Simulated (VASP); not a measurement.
# Rb2LiInF6 (Fm-3m) in VASP: single point with LDA

Aim: the single point of Rb2LiInF6 with LDA.

Program: VASP 6.6.1. These are calculated values, not measurements. Logs are shortened: lines on timing, memory, paths and dates and some standing lists are left out, and cuts for length are marked.

## 1. The cell of the first run

Symmetry: Fm-3m, No. 225, cubic system. Conventional cell: a = 8.569 Å, b = 8.569 Å, c = 8.569 Å, α = 90.00°, β = 90.00°, γ = 90.00°. Within 4.0 Å of Rb (site symmetry -43m) lie 12 F at 3.03 Å and 4 Li at 3.71 Å and 4 In at 3.71 Å. Li (site symmetry m-3m) has 6 F at 2.17 Å within 2.9 Å. In (site symmetry m-3m) has 6 F at 2.12 Å within 2.8 Å. Within 2.8 Å of F (site symmetry 4mm) lie 1 In at 2.12 Å and 1 Li at 2.17 Å.

## 2. Single point, LDA

INCAR

```
  PREC = Accurate
  ENCUT = 750
  EDIFF = 1E-6
  ISMEAR = 0
  SIGMA = 0.01
  LREAL = False
  LASPH = True
  NELM = 120
  ALGO = Normal
  ISIF = 2
  LWAVE = False
  LCHARG = False
  GGA = CA
  NBANDS = 49
  GGA_COMPAT = False
```

KPOINTS

```
regular mesh
0
Gamma
  4 4 4
```

POSCAR

```
Rb2LiInF6
1.0
    0.0000000000      4.2845520000      4.2845520000
    4.2845520000      0.0000000000      4.2845520000
    4.2845520000      4.2845520000      0.0000000000
Rb Li In F
2 1 1 6
Direct
    0.2500000000      0.2500000000      0.2500000000
    0.7500000000      0.7500000000      0.7500000000
    0.5000000000      0.5000000000      0.5000000000
    0.0000000000      0.0000000000      0.0000000000
    0.2471529999      0.2471529999      0.7528470001
    0.2471529999      0.7528470001      0.7528470001
    0.7528470001      0.7528470001      0.2471529999
    0.2471529999      0.7528470001      0.2471529999
    0.7528470001      0.2471529999      0.7528470001
    0.7528470001      0.2471529999      0.2471529999
```

Potentials or basis: VASP PAW LDA potentials, release 64 (Rb_sv, Li_sv, In_d, F).

On the command line:

```sh
cat potpaw_LDA.64/Rb_sv/POTCAR potpaw_LDA.64/Li_sv/POTCAR potpaw_LDA.64/In_d/POTCAR potpaw_LDA.64/F/POTCAR > POTCAR
mpirun -np 1 vasp_std > vasp.out
```

OUTCAR:

```text
PREC = Accurate
   ENCUT = 750
   EDIFF = 1E-6
   ISMEAR = 0
   LREAL = False
   LASPH = True
   NELM = 120
   ISIF = 2
   GGA = CA

 ion  position               nearest neighbor table
   1  0.250  0.250  0.250-   7 3.03   9 3.03  10 3.03   6 3.03   7 3.03   8 3.03   5 3.03   6 3.03
                             9 3.03   5 3.03   8 3.03  10 3.03   3 3.71   4 3.71   4 3.71   4 3.71
   2  0.750  0.750  0.750-   6 3.03   7 3.03   9 3.03   7 3.03   8 3.03  10 3.03   5 3.03   9 3.03
                            10 3.03   5 3.03   6 3.03   8 3.03   4 3.71   3 3.71   3 3.71   4 3.71
   3  0.500  0.500  0.500-   5 2.17   6 2.17   7 2.17   8 2.17   9 2.17  10 2.17   1 3.71   1 3.71
                             1 3.71   2 3.71   1 3.71   2 3.71   2 3.71   2 3.71
   4  0.000  0.000  0.000-   5 2.12   6 2.12   7 2.12   8 2.12   9 2.12  10 2.12   2 3.71   2 3.71
                             1 3.71   2 3.71   2 3.71   1 3.71   1 3.71   1 3.71
   5  0.247  0.247  0.753-   4 2.12   3 2.17   1 3.03   2 3.03   2 3.03   1 3.03
   6  0.247  0.753  0.753-   4 2.12   3 2.17   2 3.03   2 3.03   1 3.03   1 3.03
   7  0.753  0.753  0.247-   4 2.12   3 2.17   2 3.03   2 3.03   1 3.03   1 3.03
   8  0.247  0.753  0.247-   4 2.12   3 2.17   1 3.03   2 3.03   2 3.03   1 3.03
   9  0.753  0.247  0.753-   4 2.12   3 2.17   2 3.03   2 3.03   1 3.03   1 3.03
  10  0.753  0.247  0.247-   4 2.12   3 2.17   1 3.03   2 3.03   2 3.03   1 3.03

  LATTYP: Found a face centered cubic cell.
 ALAT       =     8.5691040000

  Lattice vectors:

 A1 = (   0.0000000000,   4.2845520000,   4.2845520000)
 A2 = (   4.2845520000,   0.0000000000,   4.2845520000)
 A3 = (   4.2845520000,   4.2845520000,   0.0000000000)

Analysis of symmetry for initial positions (statically):
=====================================================================
 Subroutine PRICEL returns:
 Original cell was already a primitive cell.

 Routine SETGRP: Setting up the symmetry group for a
 face centered cubic supercell.

 Subroutine GETGRP returns: Found 48 space group operations
 (whereof 48 operations were pure point group operations)
 out of a pool of 48 trial point group operations.

The static configuration has the point symmetry O_h .

Analysis of symmetry for dynamics (positions and initial velocities):
=====================================================================
 Subroutine PRICEL returns:
 Original cell was already a primitive cell.

 Routine SETGRP: Setting up the symmetry group for a
 face centered cubic supercell.

 Subroutine GETGRP returns: Found 48 space group operations
 (whereof 48 operations were pure point group operations)
 out of a pool of 48 trial point group operations.

The dynamic configuration has the point symmetry O_h .

 Subroutine INISYM returns: Found 48 space group operations
 (whereof 48 operations are pure point group operations),
 and found     1 'primitive' translations

----------------------------------------------------------------------------------------

                                     Primitive cell

  volume of cell :     157.3063

  direct lattice vectors                    reciprocal lattice vectors
     0.000000000  4.284552000  4.284552000    -0.116698315  0.116698315  0.116698315
     4.284552000  0.000000000  4.284552000     0.116698315 -0.116698315  0.116698315
     4.284552000  4.284552000  0.000000000     0.116698315  0.116698315 -0.116698315

  length of vectors
     6.059271547  6.059271547  6.059271547     0.202127411  0.202127411  0.202127411

  position of ions in fractional coordinates (direct lattice)
     0.250000000  0.250000000  0.250000000
     0.750000000  0.750000000  0.750000000
     0.500000000  0.500000000  0.500000000
     0.000000000  0.000000000  0.000000000
     0.247153000  0.247153000  0.752847000
     0.247153000  0.752847000  0.752847000
     0.752847000  0.752847000  0.247153000
     0.247153000  0.752847000  0.247153000
     0.752847000  0.247153000  0.752847000
     0.752847000  0.247153000  0.247153000

  ion indices of the primitive-cell ions
   primitive index   ion index
                 1           1
                 2           2
                 3           3
                 4           4
                 5           5
                 6           6
                 7           7
                 8           8
                 9           9
                10          10

----------------------------------------------------------------------------------------

 KPOINTS: regular mesh

Automatic generation of k-mesh.
 Grid dimensions read from file:
 generate k-points for:    4    4    4

 Generating k-lattice:

  Cartesian coordinates                     Fractional coordinates (reciprocal lattice)
    -0.029174579  0.029174579  0.029174579     0.250000000  0.000000000  0.000000000
     0.029174579 -0.029174579  0.029174579     0.000000000  0.250000000  0.000000000
     0.029174579  0.029174579 -0.029174579     0.000000000  0.000000000  0.250000000

  Length of vectors
     0.050531853  0.050531853  0.050531853

  Shift w.r.t. Gamma in fractional coordinates (k-lattice)
     0.000000000  0.000000000  0.000000000

 Subroutine IBZKPT returns following result:
 ===========================================

 Found      8 irreducible k-points:

 Following reciprocal coordinates:
            Coordinates               Weight
  0.000000  0.000000  0.000000      1.000000
  0.250000  0.000000  0.000000      8.000000
  0.500000  0.000000  0.000000      4.000000
  0.250000  0.250000  0.000000      6.000000
  0.500000  0.250000  0.000000     24.000000
 -0.250000  0.250000  0.000000     12.000000
  0.500000  0.500000  0.000000      3.000000
 -0.250000  0.500000  0.250000      6.000000
   k-points           NKPTS =      8   k-points in BZ     NKDIM =      8   number of bands    NBANDS=     49
   number of dos      NEDOS =    301   number of ions     NIONS =     10
   total plane-waves  NPLWV = 157464
   dimension x,y,z NGX =    54 NGY =   54 NGZ =   54
   dimension x,y,z NGXF=   108 NGYF=  108 NGZF=  108
   ions per type =               2   1   1   6
   NGX,Y,Z   is equivalent  to a cutoff of  14.82, 14.82, 14.82 a.u.
   NGXF,Y,Z  is equivalent  to a cutoff of  29.63, 29.63, 29.63 a.u.
 SYSTEM =  unknown system
   PREC   = accura    normal or accurate (medium, high low for compatibility)
   ISTART =      0    job   : 0-new  1-cont  2-samecut
   ICHARG =      2    charge: 1-file 2-atom 10-const
   ISPIN  =      1    spin polarized calculation?
   LNONCOLLINEAR =      F non collinear calculations
   LSORBIT =      F    spin-orbit coupling
   LASPH  =      T    aspherical Exc in radial PAW
   ENCUT  =  750.0 eV  55.12 Ry    7.42 a.u.  13.53 13.53 13.53*2*pi/ulx,y,z
   NELM   =    120;   NELMIN=  2; NELMDL= -5     # of ELM steps
   EDIFF  = 0.1E-05   stopping-criterion for ELM
   LREAL  =      F    real-space projection
   EDIFFG = 0.1E-04   stopping-criterion for IOM
   NSW    =      0    number of steps for IOM
   IBRION =     -1    ionic relax: 0-MD 1-quasi-New 2-CG
   NFREE  =      0    steps in history (QN), initial steepest desc. (CG)
   ISIF   =      2    stress and relaxation
   ISYM   =      2    0-nonsym 1-usesym 2-fastsym
   POTIM  = 0.5000    time-step for ionic-motion
   TEBEG  =    0.0;   TEEND  =   0.0 temperature during run
   PSTRESS=    0.0 pullay stress
   NELECT =      76.0000    total number of electrons
   NUPDOWN=      -1.0000    fix difference up-down
   EMIN   =  10.00;   EMAX   =-10.00  energy-range for DOS
   EFERMI =   0.00;   METHOD = LEGACY
   ISMEAR =     0;   SIGMA  =   0.01  broadening in eV -4-tet -1-fermi 0-gaus
   EFERMI_NEDOS =   21; number of points for ismear=-14 and -15
   IALGO  =     38    algorithm
   IMIX   =      4    mixing-type and parameters
     AMIX     =   0.40;   BMIX     =  1.00
     AMIX_MAG =   1.60;   BMIX_MAG =  1.00
  volume/ion in A,a.u.               =      15.73       106.16
  Fermi-wavevector in a.u.,A,eV,Ry     =   1.284588  2.427520 22.451885  1.650167
  Thomas-Fermi vector in A             =   2.416773
   LORBIT       =      0    0 simple, 1 ext, 2 COOP (PROOUT), +10 PAW based schemes
   GGA     = CA    functional components
   LHFCALC =     F    Hartree Fock is set to
   AEXX    =    0.0000 exact exchange contribution
   IVDW    =     0    specifies the selected vdW correction
   LEPSILON=     F    determine dielectric tensor
   LRPA    =     F    only Hartree local field effects (RPA)
 non-spin polarized calculation
 Gauss-broadening in eV      SIGMA  =   0.01
  energy-cutoff  :      750.00
  volume of cell :      157.31
 maximum number of plane-waves:      7391
   NGX = 27   NGY = 27   NGZ = 27

 number of electron      76.0000011 magnetization

 Free energy of the ion-electron system (eV)
  ---------------------------------------------------
  ext. energy  EPLUGINS =         0.00000000
  ---------------------------------------------------
  free energy    TOTEN  =       -49.23546221 eV

  energy without entropy =      -49.23546221  energy(sigma->0) =      -49.23546221

 E-fermi :  -2.0618     XC(G=0):  -9.7840

 val. band max:       -2.1222499740   @ k =   0.0000   0.0000   0.0000
 cond. band min:       2.8738774580   @ k =   0.0000   0.0000   0.0000
 fundamental gap:      4.9961274321
 Fermi energy:        -2.0617942204

 k-point     1 :       0.0000    0.0000    0.0000
  band No.  band energies     occupation
      1     -42.4145      2.00000
      2     -24.1925      2.00000
      3     -24.1084      2.00000
      4     -21.3919      2.00000
      5     -21.0923      2.00000
      6     -21.0923      2.00000
[... 41 lines left out ...]
     48      10.0161      0.00000
     49      10.8505      0.00000
[... 362 lines left out ...]
     48       9.7910      0.00000
     49      10.3296      0.00000

------------------------ aborting loop because EDIFF is reached ----------------------------------------

  FORCE on cell =-STRESS in cart. coord.  units (eV):
  Direction    XX          YY          ZZ          XY          YZ          ZX
  --------------------------------------------------------------------------------------
  -------------------------------------------------------------------------------------
  Total       -6.4882527     -6.4882527     -6.4882527     -0.0000000     -0.0000000      0.0000000
  in kB      -66.0833556    -66.0833556    -66.0833556     -0.0000000     -0.0000000      0.0000000
  external PRESSURE =     -66.0833556 kB  Pullay stress =       0.0000000 kB

 VOLUME and BASIS-vectors are now :
 -----------------------------------------------------------------------------
  energy-cutoff  :      750.00
  volume of cell :      157.31
      direct lattice vectors                 reciprocal lattice vectors
     0.000000000  4.284552000  4.284552000    -0.116698315  0.116698315  0.116698315
     4.284552000  0.000000000  4.284552000     0.116698315 -0.116698315  0.116698315
     4.284552000  4.284552000  0.000000000     0.116698315  0.116698315 -0.116698315

 POSITION                                       TOTAL-FORCE (eV/Angst)
 -----------------------------------------------------------------------------------
      2.14228      2.14228      2.14228         0.000000      0.000000      0.000000
      6.42683      6.42683      6.42683         0.000000      0.000000      0.000000
      4.28455      4.28455      4.28455         0.000000      0.000000      0.000000
      0.00000      0.00000      0.00000         0.000000      0.000000      0.000000
      4.28455      4.28455      2.11788         0.000000      0.000000     -0.335009
      6.45122      4.28455      4.28455         0.335009      0.000000      0.000000
      4.28455      4.28455      6.45122         0.000000      0.000000      0.335009
      4.28455      2.11788      4.28455         0.000000     -0.335009      0.000000
      4.28455      6.45122      4.28455         0.000000      0.335009      0.000000
      2.11788      4.28455      4.28455        -0.335009      0.000000      0.000000
 -----------------------------------------------------------------------------------
    total drift:                                0.000000      0.000000      0.000000

  FREE ENERGIE OF THE ION-ELECTRON SYSTEM (eV)
  ---------------------------------------------------
  free  energy   TOTEN  =       -49.2354622052 eV

  energy  without entropy=      -49.2354622052  energy(sigma->0) =      -49.23546221
```

Wall time 2.6 min (1 thread of Intel Xeon (Emerald Rapids), shared host); peak memory 0.36 GiB.

What came out:

| Item | Value |
| --- | --- |
| Free energy | -49.2355 eV |
| Pressure | -6.6 GPa |
| Largest force | 0.335 eV/Å |
| Band gap on the k mesh | 5.00 eV |

Forces in eV/Å, atoms in the order of the input:
```
Rb   0.000  0.000  0.000
Rb   0.000  0.000  0.000
Li   0.000  0.000  0.000
In   0.000  0.000  0.000
F    0.000  0.000 -0.335
F    0.335  0.000  0.000
F    0.000  0.000  0.335
F    0.000 -0.335  0.000
F    0.000  0.335  0.000
F   -0.335  0.000  0.000
```

Levels at points of the mesh, in eV from the valence-band top:
```
           k point  band 35  band 36  band 37  band 38  band 39  band 40  band 41  band 42
(0.00, 0.00, 0.00)    -0.20     0.00     0.00     0.00     5.00     8.85     8.85     8.85
(0.50, 0.00, 0.00)    -0.29    -0.20    -0.09    -0.09     5.99     8.62     9.99     9.99
(0.50, 0.50, 0.00)    -0.46    -0.46    -0.20    -0.02     6.39     8.70    10.35    10.38
```

Caveat: the cell stands under tension; spin-orbit coupling is left out, which moves the levels of the heavy elements. A k mesh can miss the band edges.
